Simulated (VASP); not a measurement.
# Cu3Sn (Fm-3m) in VASP: relaxation of volume and atoms at fixed shape with LDA

Aim: the relaxation of volume and atoms at fixed shape of Cu3Sn with LDA.

All numbers are computed with VASP 6.6.1; they aren't measurements. Logs are shortened: lines on timing, memory, paths and dates and some standing lists are left out, and cuts for length are marked.

## 1. The cell of the first run

Symmetry: Fm-3m, No. 225, cubic system. Conventional cell: a = 6.166 Å, b = 6.166 Å, c = 6.166 Å, α = 90.00°, β = 90.00°, γ = 90.00°. Within 3.5 Å of Cu (site symmetry m-3m) lie 8 Cu at 2.67 Å and 6 Sn at 3.08 Å. Within 3.5 Å of Cu (site symmetry -43m) lie 10 Cu at 2.67 to 3.08 Å and 4 Sn at 2.67 Å. Within 3.5 Å of Sn (site symmetry m-3m) lie 14 Cu at 2.67 to 3.08 Å.

## 2. Relaxation of volume and atoms at fixed shape, LDA

INCAR

```
ALGO = Normal ; EDIFF = 1E-7
EDIFFG = -0.02 ; ENCUT = 600
GGA_COMPAT = False ; IBRION = 2
ISIF = 8 ; ISMEAR = -1
LASPH = True ; LCHARG = False
LREAL = False ; LWAVE = False
NELM = 120 ; NELMIN = 4
NSW = 80 ; PREC = Accurate
SIGMA = 0.05
```

KPOINTS

```
k-points
0
Gamma
  7 7 7
```

POSCAR

```
Cu3Sn
1.0
    4.3600560000      0.0000000000      0.0000000000
    2.1800280000      3.7759192579      0.0000000000
    2.1800280000      1.2586397526      3.5599708167
Cu Sn
3 1
Direct
    0.5000000000      0.5000000000      0.5000000000
    0.7500000000      0.7500000000      0.7500000000
    0.2500000000      0.2500000000      0.2500000000
    0.0000000000      0.0000000000      0.0000000000
```

Potentials or basis: VASP PAW LDA potentials, release 64 (Cu, Sn_d).

Launch:

```sh
> cat potpaw_LDA.64/Cu/POTCAR potpaw_LDA.64/Sn_d/POTCAR > POTCAR
> mpirun -np 1 vasp_std > vasp.out
```

OUTCAR:

```text
EDIFF = 1E-7
   EDIFFG = -0.02
   ENCUT = 600
   IBRION = 2
   ISIF = 8
   ISMEAR = -1
   LASPH = True
   LREAL = False
   NELM = 120
   NELMIN = 4
   NSW = 80
   PREC = Accurate

 ion  position               nearest neighbor table
   1  0.500  0.500  0.500-   3 2.67   2 2.67   3 2.67   2 2.67   2 2.67   3 2.67   3 2.67   2 2.67
                             4 3.08   4 3.08   4 3.08   4 3.08   4 3.08   4 3.08
   2  0.750  0.750  0.750-   1 2.67   1 2.67   4 2.67   4 2.67   4 2.67   1 2.67   1 2.67   4 2.67

   3  0.250  0.250  0.250-   4 2.67   1 2.67   4 2.67   1 2.67   1 2.67   4 2.67   4 2.67   1 2.67

   4  0.000  0.000  0.000-   2 2.67   2 2.67   3 2.67   3 2.67   3 2.67   2 2.67   2 2.67   3 2.67
                             1 3.08   1 3.08   1 3.08   1 3.08   1 3.08   1 3.08

  LATTYP: Found a face centered cubic cell.
 ALAT       =     6.1660503279

  Lattice vectors:

 A1 = (   4.3600560000,   0.0000000000,   0.0000000000)
 A2 = (   2.1800280000,   3.7759192579,   0.0000000000)
 A3 = (   2.1800280000,   1.2586397526,   3.5599708167)

Analysis of symmetry for initial positions (statically):
=====================================================================
 Subroutine PRICEL returns:
 Original cell was already a primitive cell.

 Routine SETGRP: Setting up the symmetry group for a
 face centered cubic supercell.

 Subroutine GETGRP returns: Found 48 space group operations
 (whereof 48 operations were pure point group operations)
 out of a pool of 48 trial point group operations.

The static configuration has the point symmetry O_h .

Analysis of symmetry for dynamics (positions and initial velocities):
=====================================================================
 Subroutine PRICEL returns:
 Original cell was already a primitive cell.

 Routine SETGRP: Setting up the symmetry group for a
 face centered cubic supercell.

 Subroutine GETGRP returns: Found 48 space group operations
 (whereof 48 operations were pure point group operations)
 out of a pool of 48 trial point group operations.

The dynamic configuration has the point symmetry O_h .

 Subroutine INISYM returns: Found 48 space group operations
 (whereof 48 operations are pure point group operations),
 and found     1 'primitive' translations

----------------------------------------------------------------------------------------

                                     Primitive cell

  volume of cell :      58.6086

  direct lattice vectors                    reciprocal lattice vectors
     4.360056000  0.000000000  0.000000000     0.229354852 -0.132418086 -0.093633726
     2.180028000  3.775919258  0.000000000     0.000000000  0.264836171 -0.093633726
     2.180028000  1.258639753  3.559970817     0.000000000  0.000000000  0.280901179

  length of vectors
     4.360056000  4.360056000  4.360056000     0.280901179  0.280901179  0.280901179

  position of ions in fractional coordinates (direct lattice)
     0.500000000  0.500000000  0.500000000
     0.750000000  0.750000000  0.750000000
     0.250000000  0.250000000  0.250000000
     0.000000000  0.000000000  0.000000000

  ion indices of the primitive-cell ions
   primitive index   ion index
                 1           1
                 2           2
                 3           3
                 4           4

----------------------------------------------------------------------------------------

 KPOINTS: k-points

Automatic generation of k-mesh.
 Grid dimensions read from file:
 generate k-points for:    7    7    7

 Generating k-lattice:

  Cartesian coordinates                     Fractional coordinates (reciprocal lattice)
     0.032764979 -0.018916869 -0.013376247     0.142857143  0.000000000  0.000000000
     0.000000000  0.037833739 -0.013376247     0.000000000  0.142857143  0.000000000
     0.000000000  0.000000000  0.040128740     0.000000000  0.000000000  0.142857143

  Length of vectors
     0.040128740  0.040128740  0.040128740

  Shift w.r.t. Gamma in fractional coordinates (k-lattice)
     0.000000000  0.000000000  0.000000000

 Subroutine IBZKPT returns following result:
 ===========================================

 Found     20 irreducible k-points:

 Following reciprocal coordinates:
            Coordinates               Weight
  0.000000  0.000000  0.000000      1.000000
  0.142857 -0.000000  0.000000      8.000000
  0.285714  0.000000 -0.000000      8.000000
  0.428571 -0.000000 -0.000000      8.000000
  0.142857  0.142857  0.000000      6.000000
  0.285714  0.142857  0.000000     24.000000
[... 12 lines left out ...]
 -0.428571  0.428571  0.142857     24.000000
 -0.285714  0.428571  0.142857     24.000000
   k-points           NKPTS =     20   k-points in BZ     NKDIM =     20   number of bands    NBANDS=     28
   number of dos      NEDOS =    301   number of ions     NIONS =      4
   total plane-waves  NPLWV =  46656
   dimension x,y,z NGX =    36 NGY =   36 NGZ =   36
   dimension x,y,z NGXF=    72 NGYF=   72 NGZF=   72
   ions per type =               3   1
   NGX,Y,Z   is equivalent  to a cutoff of  13.73, 13.73, 13.73 a.u.
   NGXF,Y,Z  is equivalent  to a cutoff of  27.45, 27.45, 27.45 a.u.
 SYSTEM =  unknown system
   PREC   = accura    normal or accurate (medium, high low for compatibility)
   ISTART =      0    job   : 0-new  1-cont  2-samecut
   ICHARG =      2    charge: 1-file 2-atom 10-const
   ISPIN  =      1    spin polarized calculation?
   LNONCOLLINEAR =      F non collinear calculations
   LSORBIT =      F    spin-orbit coupling
   LASPH  =      T    aspherical Exc in radial PAW
   ENCUT  =  600.0 eV  44.10 Ry    6.64 a.u.   8.71  8.71  8.71*2*pi/ulx,y,z
   NELM   =    120;   NELMIN=  4; NELMDL= -5     # of ELM steps
   EDIFF  = 0.1E-06   stopping-criterion for ELM
   LREAL  =      F    real-space projection
   EDIFFG = -.2E-01   stopping-criterion for IOM
   NSW    =     80    number of steps for IOM
   IBRION =      2    ionic relax: 0-MD 1-quasi-New 2-CG
   NFREE  =      1    steps in history (QN), initial steepest desc. (CG)
   ISIF   =      8    stress and relaxation
   ISYM   =      2    0-nonsym 1-usesym 2-fastsym
   POTIM  = 0.5000    time-step for ionic-motion
   TEBEG  =    0.0;   TEEND  =   0.0 temperature during run
   PSTRESS=    0.0 pullay stress
   NELECT =      47.0000    total number of electrons
   NUPDOWN=      -1.0000    fix difference up-down
   EMIN   =  10.00;   EMAX   =-10.00  energy-range for DOS
   EFERMI =   0.00;   METHOD = LEGACY
   ISMEAR =    -1;   SIGMA  =   0.05  broadening in eV -4-tet -1-fermi 0-gaus
   EFERMI_NEDOS =   21; number of points for ismear=-14 and -15
   IALGO  =     38    algorithm
   IMIX   =      4    mixing-type and parameters
     AMIX     =   0.40;   BMIX     =  1.00
     AMIX_MAG =   1.60;   BMIX_MAG =  1.00
  volume/ion in A,a.u.               =      14.65        98.88
  Fermi-wavevector in a.u.,A,eV,Ry     =   1.520969  2.874215 31.474996  2.313347
  Thomas-Fermi vector in A             =   2.629748
   LORBIT       =      0    0 simple, 1 ext, 2 COOP (PROOUT), +10 PAW based schemes
   GGA     = CA    functional components
   LHFCALC =     F    Hartree Fock is set to
   AEXX    =    0.0000 exact exchange contribution
   IVDW    =     0    specifies the selected vdW correction
   LEPSILON=     F    determine dielectric tensor
   LRPA    =     F    only Hartree local field effects (RPA)
 conjugate gradient relaxation of ions
 non-spin polarized calculation
  energy-cutoff  :      600.00
  volume of cell :       58.61
 maximum number of plane-waves:      1980
   NGX = 17   NGY = 17   NGZ = 17

--------------------------------------- Ionic step        1  -------------------------------------------

 number of electron      47.0000021 magnetization

 Free energy of the ion-electron system (eV)
  ---------------------------------------------------
  ext. energy  EPLUGINS =         0.00000000
  ---------------------------------------------------
  free energy    TOTEN  =       -18.21924768 eV

  energy without entropy =      -18.21014019  energy(sigma->0) =      -18.21469393

------------------------ aborting loop because EDIFF is reached ----------------------------------------

  FORCE on cell =-STRESS in cart. coord.  units (eV):
  Direction    XX          YY          ZZ          XY          YZ          ZX
  --------------------------------------------------------------------------------------
  -------------------------------------------------------------------------------------
  Total       -3.6389113     -3.6389113     -3.6389113      0.0000000      0.0000000      0.0000000
  in kB      -99.4765793    -99.4765793    -99.4765793      0.0000000      0.0000000      0.0000000
  external PRESSURE =     -99.4765793 kB  Pullay stress =       0.0000000 kB
[... 23 lines left out ...]
  energy  without entropy=      -18.2101401867  energy(sigma->0) =      -18.21469393

--------------------------------------- Ionic step        2  -------------------------------------------

 number of electron      46.9999998 magnetization

 E-fermi :  10.6888     XC(G=0): -13.2107

 val. band max:       10.4791119688   @ k =   0.4286   0.1429   0.0000
 cond. band min:      10.6968988645   @ k =   0.2857   0.1429   0.0000
 fundamental gap:      0.2177868957
 Fermi energy:        10.6888309916

 k-point     1 :       0.0000    0.0000    0.0000
  band No.  band energies     occupation
      1     -11.1926      2.00000
      2     -11.1926      2.00000
      3     -11.1926      2.00000
      4     -11.1235      2.00000
      5     -11.1235      2.00000
      6      -1.7886      2.00000
[... 644 lines left out ...]
  energy  without entropy=      -18.3214998636  energy(sigma->0) =      -18.32554115

--------------------------------------- Ionic step        3  -------------------------------------------

 number of electron      46.9999976 magnetization

 Free energy of the ion-electron system (eV)
  ---------------------------------------------------
  ext. energy  EPLUGINS =         0.00000000
  ---------------------------------------------------
  free energy    TOTEN  =       -18.38551056 eV

  energy without entropy =      -18.37687761  energy(sigma->0) =      -18.38119409

 E-fermi :   9.9632     XC(G=0): -12.9372

 val. band max:        9.7796490923   @ k =   0.4286   0.1429   0.0000
 cond. band min:       9.9681380138   @ k =   0.1429  -0.0000   0.0000
 fundamental gap:      0.1884889215
 Fermi energy:         9.9632197843

 k-point     1 :       0.0000    0.0000    0.0000
  band No.  band energies     occupation
      1     -11.8140      2.00000
      2     -11.8140      2.00000
      3     -11.8140      2.00000
      4     -11.7526      2.00000
      5     -11.7526      2.00000
      6      -2.0791      2.00000
[... 640 lines left out ...]
  FREE ENERGIE OF THE ION-ELECTRON SYSTEM (eV)
  ---------------------------------------------------
  free  energy   TOTEN  =       -18.3855105620 eV

  energy  without entropy=      -18.3768776094  energy(sigma->0) =      -18.38119409

 reached required accuracy - stopping structural energy minimisation
```

It took 1.8 min on 1 thread of Intel Xeon 8481C, shared host; peak memory 0.2 GiB.

What came out:

- Free energy: -18.3855 eV
- Relaxed volume: 13.43 Å³/atom
- Relaxed cell: a = 4.235 Å, b = 4.235 Å, c = 4.235 Å, α = 60.00°, β = 60.00°, γ = 60.00°
- Space group after relaxing (to 0.1 Å): Fm-3m (No. 225)
- Energy gained by relaxing: 41.6 meV/atom
- Ionic steps: 3
- Pressure after relaxing: -0.1 GPa
- Band gap on the k mesh: zero (an odd number of electrons rules out a gap without spin polarisation)

The path:
| step | energy change (eV) | largest force (eV/Å) | pressure (GPa) | volume (Å³) |
| --- | --- | --- | --- | --- |
| 1 | 0.0000 | 0.0000 | -9.95 | 58.61 |
| 2 | -0.1103 | 0.0000 | 7.63 | 51.23 |
| 3 | -0.1663 | 0.0000 | -0.06 | 53.72 |

Final structure:
```
Cu Sn
1.0
     4.23529    0.00000    0.00000
     2.11764    3.66787    0.00000
     2.11764    1.22262    3.45810
Cu Sn
3 1
Cartesian
  4.2353 2.4452 1.7290
  6.3529 3.6679 2.5936
  2.1176 1.2226 0.8645
  0.0000 0.0000 0.0000
```

Caveat: spin-orbit coupling is left out, which moves the levels of the heavy elements.

The gap in the log of VASP goes by the Fermi energy; the results here count the filled bands.